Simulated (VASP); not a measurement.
# Cs2SnI6 (Fm-3m) in VASP: further runs

The runs below take Cs2SnI6 through electric field gradients, with PBE, LDA, r2SCAN.

Everything below comes from runs of VASP 6.6.1. Logs are shortened: lines on timing, memory, paths and dates and some standing lists are left out, and cuts for length are marked.

## (1) The cell of the first run

The structure is cubic, space group Fm-3m (No. 225). Conventional cell: a = 11.630 Å, b = 11.630 Å, c = 11.630 Å, α = 90.00°, β = 90.00°, γ = 90.00°. Within 5.4 Å of Cs (site symmetry -43m) lie 12 I at 4.11 Å and 4 Sn at 5.04 Å. Within 3.8 Å of Sn (site symmetry m-3m) lie 6 I at 2.85 Å. Within 3.8 Å of I (site symmetry 4mm) lie 1 Sn at 2.85 Å.

## (2) Electric field gradients, PBE

Contents of INCAR:

```
PREC = Accurate
ENCUT = 400
EDIFF = 1E-8
ISMEAR = -1
SIGMA = 0.02
LREAL = F
LASPH = T
NELM = 120
ALGO = Normal
ISIF = 2
LWAVE = F
LCHARG = F
GGA = PE
LEFG = T
NBANDS = 47
GGA_COMPAT = F
```

Contents of KPOINTS:

```
regular mesh
0
Gamma
  5 5 5
```

Contents of POSCAR:

```
Cs2SnI6
1.0
    0.0000000000      5.8150000000      5.8150000000
    5.8150000000      0.0000000000      5.8150000000
    5.8150000000      5.8150000000      0.0000000000
Cs Sn I
2 1 6
Direct
    0.2500000000      0.2500000000      0.2500000000
    0.7500000000      0.7500000000      0.7500000000
    0.0000000000      0.0000000000      0.0000000000
    0.7550000000      0.2450000000      0.2450000000
    0.2450000000      0.7550000000      0.2450000000
    0.2450000000      0.7550000000      0.7550000000
    0.7550000000      0.2450000000      0.7550000000
    0.2450000000      0.2450000000      0.7550000000
    0.7550000000      0.7550000000      0.2450000000
```

Potentials or basis: VASP PAW PBE potentials, release 64 (Cs_sv, Sn_d, I).

The run is started by

```
$ cat potpaw_PBE.64/Cs_sv/POTCAR potpaw_PBE.64/Sn_d/POTCAR potpaw_PBE.64/I/POTCAR > POTCAR
$ mpirun -np 1 vasp_std > vasp.out
```

OUTCAR:

```text
PREC = Accurate
   ENCUT = 400
   EDIFF = 1E-8
   ISMEAR = -1
   LREAL = F
   LASPH = T
   NELM = 120
   ISIF = 2
   GGA = PE

 ion  position               nearest neighbor table
   1  0.250  0.250  0.250-
   2  0.750  0.750  0.750-
   3  0.000  0.000  0.000-   4 2.85   5 2.85   6 2.85   7 2.85   8 2.85   9 2.85
   4  0.755  0.245  0.245-   3 2.85
   5  0.245  0.755  0.245-   3 2.85
   6  0.245  0.755  0.755-   3 2.85
   7  0.755  0.245  0.755-   3 2.85
   8  0.245  0.245  0.755-   3 2.85
   9  0.755  0.755  0.245-   3 2.85

  LATTYP: Found a face centered cubic cell.
 ALAT       =    11.6300000000

  Lattice vectors:

 A1 = (   0.0000000000,   5.8150000000,   5.8150000000)
 A2 = (   5.8150000000,   0.0000000000,   5.8150000000)
 A3 = (   5.8150000000,   5.8150000000,   0.0000000000)

Analysis of symmetry for initial positions (statically):
=====================================================================
 Subroutine PRICEL returns:
 Original cell was already a primitive cell.

 Routine SETGRP: Setting up the symmetry group for a
 face centered cubic supercell.

 Subroutine GETGRP returns: Found 48 space group operations
 (whereof 48 operations were pure point group operations)
 out of a pool of 48 trial point group operations.

The static configuration has the point symmetry O_h .

Analysis of symmetry for dynamics (positions and initial velocities):
=====================================================================
 Subroutine PRICEL returns:
 Original cell was already a primitive cell.

 Routine SETGRP: Setting up the symmetry group for a
 face centered cubic supercell.

 Subroutine GETGRP returns: Found 48 space group operations
 (whereof 48 operations were pure point group operations)
 out of a pool of 48 trial point group operations.

The dynamic configuration has the point symmetry O_h .

 Subroutine INISYM returns: Found 48 space group operations
 (whereof 48 operations are pure point group operations),
 and found     1 'primitive' translations

----------------------------------------------------------------------------------------

                                     Primitive cell

  volume of cell :     393.2594

  direct lattice vectors                    reciprocal lattice vectors
     0.000000000  5.815000000  5.815000000    -0.085984523  0.085984523  0.085984523
     5.815000000  0.000000000  5.815000000     0.085984523 -0.085984523  0.085984523
     5.815000000  5.815000000  0.000000000     0.085984523  0.085984523 -0.085984523

  length of vectors
     8.223651865  8.223651865  8.223651865     0.148929562  0.148929562  0.148929562

  position of ions in fractional coordinates (direct lattice)
     0.250000000  0.250000000  0.250000000
     0.750000000  0.750000000  0.750000000
     0.000000000  0.000000000  0.000000000
     0.755000000  0.245000000  0.245000000
     0.245000000  0.755000000  0.245000000
     0.245000000  0.755000000  0.755000000
     0.755000000  0.245000000  0.755000000
     0.245000000  0.245000000  0.755000000
     0.755000000  0.755000000  0.245000000

  ion indices of the primitive-cell ions
   primitive index   ion index
                 1           1
                 2           2
                 3           3
                 4           4
                 5           5
                 6           6
                 7           7
                 8           8
                 9           9

----------------------------------------------------------------------------------------

 KPOINTS: regular mesh

Automatic generation of k-mesh.
 Grid dimensions read from file:
 generate k-points for:    5    5    5

 Generating k-lattice:

  Cartesian coordinates                     Fractional coordinates (reciprocal lattice)
    -0.017196905  0.017196905  0.017196905     0.200000000  0.000000000  0.000000000
     0.017196905 -0.017196905  0.017196905     0.000000000  0.200000000  0.000000000
     0.017196905  0.017196905 -0.017196905     0.000000000  0.000000000  0.200000000

  Length of vectors
     0.029785912  0.029785912  0.029785912

  Shift w.r.t. Gamma in fractional coordinates (k-lattice)
     0.000000000  0.000000000  0.000000000

 Subroutine IBZKPT returns following result:
 ===========================================

 Found     10 irreducible k-points:

 Following reciprocal coordinates:
            Coordinates               Weight
  0.000000  0.000000  0.000000      1.000000
  0.200000  0.000000  0.000000      8.000000
  0.400000  0.000000  0.000000      8.000000
  0.200000  0.200000  0.000000      6.000000
  0.400000  0.200000  0.000000     24.000000
 -0.400000  0.200000  0.000000     24.000000
 -0.200000  0.200000  0.000000     12.000000
  0.400000  0.400000  0.000000      6.000000
 -0.400000  0.400000  0.000000     12.000000
 -0.400000  0.400000  0.200000     24.000000
   k-points           NKPTS =     10   k-points in BZ     NKDIM =     10   number of bands    NBANDS=     47
   number of dos      NEDOS =    301   number of ions     NIONS =      9
   total plane-waves  NPLWV = 157464
   dimension x,y,z NGX =    54 NGY =   54 NGZ =   54
   dimension x,y,z NGXF=   108 NGYF=  108 NGZF=  108
   ions per type =               2   1   6
   NGX,Y,Z   is equivalent  to a cutoff of  10.92, 10.92, 10.92 a.u.
   NGXF,Y,Z  is equivalent  to a cutoff of  21.83, 21.83, 21.83 a.u.
 SYSTEM =  unknown system
   PREC   = accura    normal or accurate (medium, high low for compatibility)
   ISTART =      0    job   : 0-new  1-cont  2-samecut
   ICHARG =      2    charge: 1-file 2-atom 10-const
   ISPIN  =      1    spin polarized calculation?
   LNONCOLLINEAR =      F non collinear calculations
   LSORBIT =      F    spin-orbit coupling
   LASPH  =      T    aspherical Exc in radial PAW
   ENCUT  =  400.0 eV  29.40 Ry    5.42 a.u.  13.41 13.41 13.41*2*pi/ulx,y,z
   NELM   =    120;   NELMIN=  2; NELMDL= -5     # of ELM steps
   EDIFF  = 0.1E-07   stopping-criterion for ELM
   LREAL  =      F    real-space projection
   EDIFFG = 0.1E-06   stopping-criterion for IOM
   NSW    =      0    number of steps for IOM
   IBRION =     -1    ionic relax: 0-MD 1-quasi-New 2-CG
   NFREE  =      0    steps in history (QN), initial steepest desc. (CG)
   ISIF   =      2    stress and relaxation
   ISYM   =      2    0-nonsym 1-usesym 2-fastsym
   POTIM  = 0.5000    time-step for ionic-motion
   TEBEG  =    0.0;   TEEND  =   0.0 temperature during run
   PSTRESS=    0.0 pullay stress
   NELECT =      74.0000    total number of electrons
   NUPDOWN=      -1.0000    fix difference up-down
   EMIN   =  10.00;   EMAX   =-10.00  energy-range for DOS
   EFERMI =   0.00;   METHOD = LEGACY
   ISMEAR =    -1;   SIGMA  =   0.02  broadening in eV -4-tet -1-fermi 0-gaus
   EFERMI_NEDOS =   21; number of points for ismear=-14 and -15
   IALGO  =     38    algorithm
   IMIX   =      4    mixing-type and parameters
     AMIX     =   0.40;   BMIX     =  1.00
     AMIX_MAG =   1.60;   BMIX_MAG =  1.00
  volume/ion in A,a.u.               =      43.70       294.87
  Fermi-wavevector in a.u.,A,eV,Ry     =   0.938121  1.772792 11.974102  0.880072
  Thomas-Fermi vector in A             =   2.065301
   LORBIT       =      0    0 simple, 1 ext, 2 COOP (PROOUT), +10 PAW based schemes
   GGA     = PE    functional components
   LHFCALC =     F    Hartree Fock is set to
   AEXX    =    0.0000 exact exchange contribution
   IVDW    =     0    specifies the selected vdW correction
   LEPSILON=     F    determine dielectric tensor
   LRPA    =     F    only Hartree local field effects (RPA)
 non-spin polarized calculation
  energy-cutoff  :      400.00
  volume of cell :      393.26
 maximum number of plane-waves:      7174
 NGX is ok and might be reduce to    54

 number of electron      74.0000000 magnetization

 Free energy of the ion-electron system (eV)
  ---------------------------------------------------
  ext. energy  EPLUGINS =         0.00000000
  ---------------------------------------------------
  free energy    TOTEN  =       -22.81575915 eV

  energy without entropy =      -22.81565394  energy(sigma->0) =      -22.81570655

 E-fermi :   2.0435     XC(G=0):  -7.9457

 val. band max:        1.9298346422   @ k =   0.0000   0.0000   0.0000
 cond. band min:       2.1146405071   @ k =   0.0000   0.0000   0.0000
 fundamental gap:      0.1848058649
 Fermi energy:         2.0435228748

 k-point     1 :       0.0000    0.0000    0.0000
  band No.  band energies     occupation
      1     -19.5032      2.00000
      2     -19.5032      2.00000
      3     -19.4453      2.00000
      4     -19.4453      2.00000
      5     -19.4453      2.00000
      6     -18.4945      2.00000
[... 39 lines left out ...]
     46       7.0076      0.00000
     47       7.0076      0.00000
[... 448 lines left out ...]
     46       7.9639      0.00000
     47       8.0614      0.00000

------------------------ aborting loop because EDIFF is reached ----------------------------------------

  FORCE on cell =-STRESS in cart. coord.  units (eV):
  Direction    XX          YY          ZZ          XY          YZ          ZX
  --------------------------------------------------------------------------------------
  -------------------------------------------------------------------------------------
  Total        3.9670797      3.9670797      3.9670797      0.0000000      0.0000000      0.0000000
  in kB       16.1622698     16.1622698     16.1622698      0.0000000      0.0000000      0.0000000
  external PRESSURE =      16.1622698 kB  Pullay stress =       0.0000000 kB

 VOLUME and BASIS-vectors are now :
 -----------------------------------------------------------------------------
  energy-cutoff  :      400.00
  volume of cell :      393.26
      direct lattice vectors                 reciprocal lattice vectors
     0.000000000  5.815000000  5.815000000    -0.085984523  0.085984523  0.085984523
     5.815000000  0.000000000  5.815000000     0.085984523 -0.085984523  0.085984523
     5.815000000  5.815000000  0.000000000     0.085984523  0.085984523 -0.085984523

 POSITION                                       TOTAL-FORCE (eV/Angst)
 -----------------------------------------------------------------------------------
      2.90750      2.90750      2.90750        -0.000000      0.000000     -0.000000
      8.72250      8.72250      8.72250         0.000000      0.000000     -0.000000
      0.00000      0.00000      0.00000         0.000000      0.000000     -0.000000
      2.84935      5.81500      5.81500         0.311421      0.000000     -0.000000
      5.81500      2.84935      5.81500         0.000000      0.311421     -0.000000
      8.78065      5.81500      5.81500        -0.311421      0.000000     -0.000000
      5.81500      8.78065      5.81500         0.000000     -0.311421     -0.000000
      5.81500      5.81500      2.84935         0.000000      0.000000      0.311421
      5.81500      5.81500      8.78065         0.000000      0.000000     -0.311421
 -----------------------------------------------------------------------------------
    total drift:                                0.000000      0.000000      0.000000

  FREE ENERGIE OF THE ION-ELECTRON SYSTEM (eV)
  ---------------------------------------------------
  free  energy   TOTEN  =       -22.8157591546 eV

  energy  without entropy=      -22.8156539368  energy(sigma->0) =      -22.81570655

 Electric field gradients (V/A^2)
---------------------------------------------------------------------
 ion       V_xx      V_yy      V_zz      V_xy      V_xz      V_yz
---------------------------------------------------------------------
   1       0.000     0.000    -0.000    -0.001    -0.001    -0.001
   2       0.000     0.000    -0.000    -0.001    -0.001    -0.001
   3      -0.000    -0.000    -0.000     0.002     0.002     0.002
   4     548.570  -274.285  -274.285    -0.000    -0.000    -0.000
   5    -274.285   548.570  -274.285    -0.000    -0.000    -0.000
   6     548.570  -274.285  -274.285    -0.000    -0.000    -0.000
   7    -274.285   548.570  -274.285    -0.000    -0.000    -0.000
   8    -274.285  -274.285   548.570    -0.000    -0.000    -0.000
   9    -274.285  -274.285   548.570    -0.000    -0.000    -0.000
---------------------------------------------------------------------

 Electric field gradients after diagonalization (V/A^2)
 (convention: |V_zz| > |V_xx| > |V_yy|)
----------------------------------------------------------------------
 ion       V_xx      V_yy      V_zz     asymmetry (V_yy - V_xx)/ V_zz
----------------------------------------------------------------------
   1       0.001     0.001    -0.002       0.000
   2       0.001     0.001    -0.002       0.000
   3      -0.002    -0.002     0.005       0.000
   4    -274.285  -274.285   548.570       0.000
   5    -274.285  -274.285   548.570       0.000
   6    -274.285  -274.285   548.570       0.000
   7    -274.285  -274.285   548.570       0.000
   8    -274.285  -274.285   548.570       0.000
   9    -274.285  -274.285   548.570       0.000
----------------------------------------------------------------------

           NMR quadrupolar parameters

 Cq : quadrupolar parameter    Cq=e*Q*V_zz/h
 eta: asymmetry parameters     (V_yy - V_xx)/ V_zz
 Q  : nuclear electric quadrupole moment in mb (millibarn)
----------------------------------------------------------------------
 ion       Cq(MHz)       eta       Q (mb)
----------------------------------------------------------------------
   1      -0.000       0.000       1.000
   2      -0.000       0.000       1.000
   3       0.000       0.000       1.000
   4       1.326       0.000       1.000
   5       1.326       0.000       1.000
   6       1.326       0.000       1.000
   7       1.326       0.000       1.000
   8       1.326       0.000       1.000
   9       1.326       0.000       1.000
----------------------------------------------------------------------
```

Wall time 2.6 min (1 thread of Intel Xeon 6975P-C (Granite Rapids), shared host); peak memory 0.45 GiB.

What came out:

```yaml
Free_energy: -22.8158 eV
Pressure: 1.6 GPa
Largest_force: 0.311 eV/Å
Band_gap_on_the_k_mesh: 0.18 eV
Largest_electric_field_gradient_by_atom: Cs -0.0; Sn +0.0; I +548.6 V/Å²
```

Forces in eV/Å, atoms in the order of the input:
```
Cs   0.000  0.000  0.000
Cs   0.000  0.000  0.000
Sn   0.000  0.000  0.000
I    0.311  0.000  0.000
I    0.000  0.311  0.000
I   -0.311  0.000  0.000
I    0.000 -0.311  0.000
I    0.000  0.000  0.311
I    0.000  0.000 -0.311
```

Electric field gradients, principal values (V/Å²):
```tsv
atom	least	middle	greatest (by size)
1 Cs	0.001	0.001	-0.002
2 Cs	0.001	0.001	-0.002
3 Sn	-0.002	-0.002	0.005
4 I	-274.285	-274.285	548.570
5 I	-274.285	-274.285	548.570
6 I	-274.285	-274.285	548.570
7 I	-274.285	-274.285	548.570
8 I	-274.285	-274.285	548.570
9 I	-274.285	-274.285	548.570
```

Caveat: semilocal functionals underestimate gaps, and a narrow one can read as zero; without QUAD_EFG the Cq values of the log hold for a quadrupole moment of 1 mb, not for the nuclei; spin-orbit coupling is left out, which moves the levels of the heavy elements; an odd mesh through Γ misses points on the zone boundary, where band edges can lie.

(Continued in part 2 of 3.)

The gap in the log of VASP goes by the Fermi energy; the results here count the filled bands.